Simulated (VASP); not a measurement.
Wanted: the native input for a VASP 6.6.1 run.

```yaml
Task: single point
Functional: PBEsol
Potentials_or_basis: VASP PAW PBE potentials, release 64 (Mo_sv, O, Te)
Cutoff: 520 eV
k_mesh: 6 × 6 × 1
Occupations: fermi-dirac, width 0.02 eV
Spin: no spin polarisation
Dipole_correction: yes
Further_INCAR_settings: ALGO = Normal; EDIFF = 1e-06; NBANDS = 20; NELMDL = -8
```

The structure of TeMoO lies in POSCAR:

```
TeMoO
1.0
    3.2287902937      0.0000000000      0.0000000000
   -1.6143951469      2.7962144178      0.0000000000
    0.0000000000      0.0000000000     29.9731591336
Mo O Te
1 1 1
Direct
    0.0000000000      0.0000000000      0.3125316802
    0.3333333333      0.6666666667      0.3426671695
    0.6666666667      0.3333333333      0.2456070974
```

The input as run:

INCAR

```
ALGO = Normal ; DIPOL = 0.5 0.5 0.300
EDIFF = 1E-6 ; ENCUT = 520
GGA = PS ; GGA_COMPAT = F
IDIPOL = 3 ; ISIF = 2
ISMEAR = -1 ; LASPH = T
LCHARG = F ; LDIPOL = T
LREAL = F ; LWAVE = F
NBANDS = 20 ; NELM = 120
NELMDL = -8 ; PREC = Accurate
SIGMA = 0.02
```

KPOINTS

```
k-points
0
Gamma
  6 6 1
```

Potentials or basis: VASP PAW PBE potentials, release 64 (Mo_sv, O, Te).

Launch:

```sh
$ cat potpaw_PBE.64/Mo_sv/POTCAR potpaw_PBE.64/O/POTCAR potpaw_PBE.64/Te/POTCAR > POTCAR
$ mpirun -np 1 vasp_std > vasp.out
```

It gave:

```yaml
Largest_force: 0.281 eV/Å
Band_gap_on_the_k_mesh: zero (bands 13 and 14 overlap by 0.19 eV)
```

Caveat: the k points lie up to 0.37 Å⁻¹ apart; the PAW data sets were made with another functional, which shifts forces and pressure a little; spin-orbit coupling is left out, which moves the levels of the heavy elements.

Run time: 65 s on 1 thread of Intel Xeon 8481C (shared host), peak memory 0.37 GiB.
